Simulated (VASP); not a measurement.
# CrGe6Mo2 (Fmmm) in VASP: single point with PBE

Aim: the single point of CrGe6Mo2 with PBE.

Everything below comes from runs of VASP 6.6.1. Logs are shortened: lines on timing, memory, paths and dates and some standing lists are left out, and cuts for length are marked.

## 1. The cell of the first run

Symmetry: Fmmm, No. 69, orthorhombic system. Conventional cell: a = 4.678 Å, b = 8.224 Å, c = 14.022 Å, α = 90.00°, β = 90.00°, γ = 90.00°. Within 3.5 Å of Cr (site symmetry mmm) lie 10 Ge at 2.66 to 2.79 Å and 4 Mo at 3.30 Å. Within 3.5 Å of Ge (site symmetry m2m) lie 9 Ge at 2.65 to 3.29 Å and 2 Mo at 2.68 Å and 3 Cr at 2.69 to 2.79 Å. Within 3.5 Å of Ge (site symmetry m) lie 9 Ge at 2.65 to 3.35 Å and 1 Cr at 2.66 Å and 4 Mo at 2.69 to 2.79 Å. Mo (site symmetry mm2) has 10 Ge at 2.68 to 2.79 Å and 2 Cr at 3.30 Å and 2 Mo at 3.31 Å within 3.5 Å.

## 2. Single point, PBE

File INCAR:

```
PREC = Accurate
ENCUT = 520
EDIFF = 1E-6
ISMEAR = 0
SIGMA = 0.1
LREAL = False
LASPH = True
NELM = 80
ALGO = Fast
ISIF = 2
LWAVE = False
LCHARG = False
GGA = PE
NBANDS = 72
KPAR = 4
```

File KPOINTS:

```
Automatic mesh
0
Gamma
  10 10 10
```

File POSCAR:

```
CrGe6Mo2
1.0
    0.0000000000      4.1121621000      7.0111961000
    2.3388320000      0.0000000000      7.0111961000
    2.3388320000      4.1121621000      0.0000000000
Cr Ge Mo
1 6 2
Direct
    0.0000000000      0.0000000000      0.0000000000
    0.6608100000      0.3391900000      0.6608100000
    0.9965000000      0.6740770000      0.3259230000
    0.3259230000      0.0035000000      0.9965000000
    0.3391900000      0.6608100000      0.3391900000
    0.6740770000      0.9965000000      0.0035000000
    0.0035000000      0.3259230000      0.6740770000
    0.3335760000      0.3335760000      0.6664240000
    0.6664240000      0.6664240000      0.3335760000
```

Potentials or basis: VASP PAW PBE potentials, release 64 (Cr_pv, Ge_d, Mo_sv).

Command:

```bash
$ cat potpaw_PBE.64/Cr_pv/POTCAR potpaw_PBE.64/Ge_d/POTCAR potpaw_PBE.64/Mo_sv/POTCAR > POTCAR
$ mpirun -np 4 vasp_std > vasp.out
```

OUTCAR:

```text
PREC = Accurate
   ENCUT = 520
   EDIFF = 1E-6
   ISMEAR = 0
   LREAL = False
   LASPH = True
   NELM = 80
   ISIF = 2
   GGA = PE

 ion  position               nearest neighbor table
   1  0.000  0.000  0.000-   3 2.66   4 2.66   6 2.66   7 2.66   2 2.69   2 2.69   5 2.69   5 2.69
                             2 2.79   5 2.79   9 3.30   8 3.30   9 3.30   8 3.30
   2  0.661  0.339  0.661-   5 2.65   8 2.68   9 2.68   1 2.69   1 2.69   6 2.73   7 2.73   5 2.76
                             5 2.76   1 2.79
   3  0.996  0.674  0.326-   6 2.65   1 2.66   8 2.69   8 2.69   9 2.71   5 2.73   6 2.76   6 2.76
                             8 2.79   7 2.80
   4  0.326  0.004  0.996-   7 2.65   1 2.66   9 2.69   9 2.69   8 2.71   5 2.73   7 2.76   7 2.76
                             9 2.79   6 2.80
   5  0.339  0.661  0.339-   2 2.65   8 2.68   9 2.68   1 2.69   1 2.69   3 2.73   4 2.73   2 2.76
                             2 2.76   1 2.79
   6  0.674  0.996  0.004-   3 2.65   1 2.66   8 2.69   8 2.69   9 2.71   2 2.73   3 2.76   3 2.76
                             8 2.79   4 2.80
   7  0.004  0.326  0.674-   4 2.65   1 2.66   9 2.69   9 2.69   8 2.71   2 2.73   4 2.76   4 2.76
                             9 2.79   3 2.80
   8  0.334  0.334  0.666-   2 2.68   5 2.68   3 2.69   3 2.69   6 2.69   6 2.69   4 2.71   7 2.71
                             6 2.79   3 2.79   1 3.30   1 3.30   9 3.31   9 3.31
   9  0.666  0.666  0.334-   2 2.68   5 2.68   4 2.69   4 2.69   7 2.69   7 2.69   3 2.71   6 2.71
                             4 2.79   7 2.79   1 3.30   1 3.30   8 3.31   8 3.31

  LATTYP: Found a face centered orthorhombic cell.
 ALAT       =     4.6776640000
 B/A-ratio  =     1.7582118339
 C/A-ratio  =     2.9977339544

  Lattice vectors:

 A1 = (   0.0000000000,   4.1121621000,   7.0111961000)
 A2 = (   2.3388320000,   0.0000000000,   7.0111961000)
 A3 = (   2.3388320000,   4.1121621000,   0.0000000000)

Analysis of symmetry for initial positions (statically):
=====================================================================
 Subroutine PRICEL returns:
 Original cell was already a primitive cell.

 Routine SETGRP: Setting up the symmetry group for a
 face centered orthorhombic supercell.

 Subroutine GETGRP returns: Found  8 space group operations
 (whereof  8 operations were pure point group operations)
 out of a pool of  8 trial point group operations.

The static configuration has the point symmetry D_2h.

Analysis of symmetry for dynamics (positions and initial velocities):
=====================================================================
 Subroutine PRICEL returns:
 Original cell was already a primitive cell.

 Routine SETGRP: Setting up the symmetry group for a
 face centered orthorhombic supercell.

 Subroutine GETGRP returns: Found  8 space group operations
 (whereof  8 operations were pure point group operations)
 out of a pool of  8 trial point group operations.

The dynamic configuration has the point symmetry D_2h.

 Subroutine INISYM returns: Found  8 space group operations
 (whereof  8 operations are pure point group operations),
 and found     1 'primitive' translations

----------------------------------------------------------------------------------------

                                     Primitive cell

  volume of cell :     134.8625

  direct lattice vectors                    reciprocal lattice vectors
     0.000000000  4.112162100  7.011196100    -0.213781922  0.121590537  0.071314508
     2.338832000  0.000000000  7.011196100     0.213781922 -0.121590537  0.071314508
     2.338832000  4.112162100  0.000000000     0.213781922  0.121590537 -0.071314508

  length of vectors
     8.128145415  7.391008448  4.730751765     0.256071724  0.256071724  0.256071724

  position of ions in fractional coordinates (direct lattice)
     0.000000000  0.000000000  0.000000000
     0.660810000  0.339190000  0.660810000
     0.996500000  0.674077000  0.325923000
     0.325923000  0.003500000  0.996500000
     0.339190000  0.660810000  0.339190000
     0.674077000  0.996500000  0.003500000
     0.003500000  0.325923000  0.674077000
     0.333576000  0.333576000  0.666424000
     0.666424000  0.666424000  0.333576000

  ion indices of the primitive-cell ions
   primitive index   ion index
                 1           1
                 2           2
                 3           3
                 4           4
                 5           5
                 6           6
                 7           7
                 8           8
                 9           9

----------------------------------------------------------------------------------------

 KPOINTS: Automatic mesh

Automatic generation of k-mesh.
 Grid dimensions read from file:
 generate k-points for:   10   10   10

 Generating k-lattice:

  Cartesian coordinates                     Fractional coordinates (reciprocal lattice)
    -0.021378192  0.012159054  0.007131451     0.100000000  0.000000000  0.000000000
     0.021378192 -0.012159054  0.007131451     0.000000000  0.100000000  0.000000000
     0.021378192  0.012159054 -0.007131451     0.000000000  0.000000000  0.100000000

  Length of vectors
     0.025607172  0.025607172  0.025607172

  Shift w.r.t. Gamma in fractional coordinates (k-lattice)
     0.000000000  0.000000000  0.000000000

 Subroutine IBZKPT returns following result:
 ===========================================

 Found    171 irreducible k-points:

 Following reciprocal coordinates:
            Coordinates               Weight
  0.000000  0.000000  0.000000      1.000000
  0.100000  0.000000  0.000000      8.000000
  0.200000  0.000000  0.000000      8.000000
  0.300000  0.000000  0.000000      8.000000
  0.400000  0.000000  0.000000      8.000000
  0.500000 -0.000000  0.000000      4.000000
[... 16 lines left out ...]
  0.300000  0.300000  0.000000      2.000000
  0.400000  0.300000 -0.000000      8.000000
 [... further k-points ...]
   k-points           NKPTS =    171   k-points in BZ     NKDIM =    171   number of bands    NBANDS=     72
   number of dos      NEDOS =    301   number of ions     NIONS =      9
   total plane-waves  NPLWV = 120960
   dimension x,y,z NGX =    60 NGY =   56 NGZ =   36
   dimension x,y,z NGXF=   120 NGYF=  112 NGZF=   72
   ions per type =               1   6   2
   NGX,Y,Z   is equivalent  to a cutoff of  12.27, 12.60, 12.65 a.u.
   NGXF,Y,Z  is equivalent  to a cutoff of  24.54, 25.19, 25.30 a.u.
 SYSTEM =  unknown system
   PREC   = accura    normal or accurate (medium, high low for compatibility)
   ISTART =      0    job   : 0-new  1-cont  2-samecut
   ICHARG =      2    charge: 1-file 2-atom 10-const
   ISPIN  =      1    spin polarized calculation?
   LNONCOLLINEAR =      F non collinear calculations
   LSORBIT =      F    spin-orbit coupling
   LASPH  =      T    aspherical Exc in radial PAW
   ENCUT  =  520.0 eV  38.22 Ry    6.18 a.u.  15.11 13.74  8.80*2*pi/ulx,y,z
   NELM   =     80;   NELMIN=  2; NELMDL= -5     # of ELM steps
   EDIFF  = 0.1E-05   stopping-criterion for ELM
   LREAL  =      F    real-space projection
   EDIFFG = 0.1E-04   stopping-criterion for IOM
   NSW    =      0    number of steps for IOM
   IBRION =     -1    ionic relax: 0-MD 1-quasi-New 2-CG
   NFREE  =      0    steps in history (QN), initial steepest desc. (CG)
   ISIF   =      2    stress and relaxation
   ISYM   =      2    0-nonsym 1-usesym 2-fastsym
   POTIM  = 0.5000    time-step for ionic-motion
   TEBEG  =    0.0;   TEEND  =   0.0 temperature during run
   PSTRESS=    0.0 pullay stress
   NELECT =     124.0000    total number of electrons
   NUPDOWN=      -1.0000    fix difference up-down
   EMIN   =  10.00;   EMAX   =-10.00  energy-range for DOS
   EFERMI =   0.00;   METHOD = LEGACY
   ISMEAR =     0;   SIGMA  =   0.10  broadening in eV -4-tet -1-fermi 0-gaus
   EFERMI_NEDOS =   21; number of points for ismear=-14 and -15
   IALGO  =     68    algorithm
   IMIX   =      4    mixing-type and parameters
     AMIX     =   0.40;   BMIX     =  1.00
     AMIX_MAG =   1.60;   BMIX_MAG =  1.00
  volume/ion in A,a.u.               =      14.98       101.12
  Fermi-wavevector in a.u.,A,eV,Ry     =   1.591909  3.008272 34.479539  2.534175
  Thomas-Fermi vector in A             =   2.690376
   LORBIT       =      0    0 simple, 1 ext, 2 COOP (PROOUT), +10 PAW based schemes
   GGA     = PE    functional components
   LHFCALC =     F    Hartree Fock is set to
   AEXX    =    0.0000 exact exchange contribution
   IVDW    =     0    specifies the selected vdW correction
   LEPSILON=     F    determine dielectric tensor
   LRPA    =     F    only Hartree local field effects (RPA)
 non-spin polarized calculation
 RMM-DIIS sequential band-by-band and
 Gauss-broadening in eV      SIGMA  =   0.10
  energy-cutoff  :      520.00
  volume of cell :      134.86
 maximum number of plane-waves:      3666
   NGX = 31   NGY = 27   NGZ = 17

 number of electron     123.9999984 magnetization

 Free energy of the ion-electron system (eV)
  ---------------------------------------------------
  ext. energy  EPLUGINS =         0.00000000
  ---------------------------------------------------
  free energy    TOTEN  =       -59.02406864 eV

  energy without entropy =      -59.01372404  energy(sigma->0) =      -59.01889634

 E-fermi :   9.9542     XC(G=0): -12.7218

 val. band max:        9.9459519192   @ k =  -0.4000   0.3000   0.2000
 cond. band min:       9.9611869579   @ k =   0.0000   0.5000   0.5000
 fundamental gap:      0.0152350387
 Fermi energy:         9.9542073881

 k-point     1 :       0.0000    0.0000    0.0000
  band No.  band energies     occupation
      1     -50.8700      2.00000
      2     -50.8588      2.00000
      3     -33.0239      2.00000
      4     -33.0063      2.00000
      5     -32.9396      2.00000
      6     -25.0698      2.00000
[... 64 lines left out ...]
     71      13.4223      0.00000
     72      13.6501      0.00000

 k-point     2 :       0.1000    0.0000    0.0000
  band No.  band energies     occupation
      1     -50.8698      2.00000
      2     -50.8591      2.00000
      3     -33.0239      2.00000
      4     -33.0064      2.00000
      5     -32.9396      2.00000
      6     -25.0710      2.00000
[... 1642 lines left out ...]
 k-point    24 :       0.4000    0.3000   -0.0000
  band No.  band energies     occupation
      1     -50.8697      2.00000
      2     -50.8591      2.00000
      3     -33.0239      2.00000
      4     -33.0064      2.00000
      5     -32.9396      2.00000
      6     -25.0711      2.00000
[... 64 lines left out ...]
     71      13.0745      0.00000
     72      13.6403      0.00000

 [... further k-points ...]
[... 5 lines left out ...]
  --------------------------------------------------------------------------------------
  -------------------------------------------------------------------------------------
  Total        0.2014894      0.2295450      0.1794434      0.0000000      0.0000000      0.0000000
  in kB        2.3937094      2.7270117      2.1318010      0.0000000      0.0000000      0.0000000
  external PRESSURE =       2.4175074 kB  Pullay stress =       0.0000000 kB

 VOLUME and BASIS-vectors are now :
 -----------------------------------------------------------------------------
  energy-cutoff  :      520.00
  volume of cell :      134.86
      direct lattice vectors                 reciprocal lattice vectors
     0.000000000  4.112162100  7.011196100    -0.213781922  0.121590537  0.071314508
     2.338832000  0.000000000  7.011196100     0.213781922 -0.121590537  0.071314508
     2.338832000  4.112162100  0.000000000     0.213781922  0.121590537 -0.071314508

 POSITION                                       TOTAL-FORCE (eV/Angst)
 -----------------------------------------------------------------------------------
      0.00000      0.00000      0.00000         0.000000      0.000000      0.000000
      2.33883      5.43472      7.01120         0.000000      0.001148     -0.000000
      2.33883      5.43802     11.71274         0.000000      0.001838      0.006002
      2.33883      5.43802      2.30965         0.000000      0.001838     -0.006002
      2.33883      2.78961      7.01120         0.000000     -0.001148      0.000000
      2.33883      2.78631     11.71274         0.000000     -0.001838      0.006002
      2.33883      2.78631      2.30965         0.000000     -0.001838     -0.006002
      2.33883      4.11216      4.67753         0.000000      0.000000      0.004017
      2.33883      4.11216      9.34486         0.000000      0.000000     -0.004017
 -----------------------------------------------------------------------------------
    total drift:                               -0.000000     -0.000000      0.000000

  FREE ENERGIE OF THE ION-ELECTRON SYSTEM (eV)
  ---------------------------------------------------
  free  energy   TOTEN  =       -59.0240686441 eV

  energy  without entropy=      -59.0137240436  energy(sigma->0) =      -59.01889634
```

Run time: 31 min. Hardware: 4 MPI ranks of Oxide Virtual Turin-like, shared host; peak memory 1.3 GiB.

Results:

- Free energy: -59.0241 eV
- Pressure: 0.2 GPa
- Largest force: 0.006 eV/Å
- Band gap on the k mesh: zero (bands 62 and 63 overlap by 0.55 eV)

Forces on the atoms (eV/Å):
```
Cr   0.000  0.000  0.000
Ge   0.000  0.001  0.000
Ge   0.000  0.002  0.006
Ge   0.000  0.002 -0.006
Ge   0.000 -0.001  0.000
Ge   0.000 -0.002  0.006
Ge   0.000 -0.002 -0.006
Mo   0.000  0.000  0.004
Mo   0.000  0.000 -0.004
```

Levels at points of the mesh, in eV from the Fermi level:
```
           k point  band 58  band 59  band 60  band 61  band 62  band 63  band 64  band 65  band 66  band 67
(0.00, 0.00, 0.00)    -1.98    -1.94    -1.58    -1.35     0.24     1.96     1.98     2.09     2.23     2.46
(0.50, 0.00, 0.00)    -1.85    -1.43    -1.27    -1.09    -0.12     0.88     0.91     1.52     1.58     1.58
(0.50, 0.50, 0.00)    -1.52    -1.27    -1.25    -1.24    -1.00     0.82     1.34     1.39     1.40     1.98
(0.50, 0.00, 0.50)    -1.52    -1.17    -0.43    -0.41    -0.29    -0.28     0.27     0.56     0.95     1.04
(0.00, 0.50, 0.50)    -1.07    -0.77    -0.76    -0.53    -0.46     0.01     0.14     0.60     1.11     1.47
```

Caveat: the run has no spin polarisation.
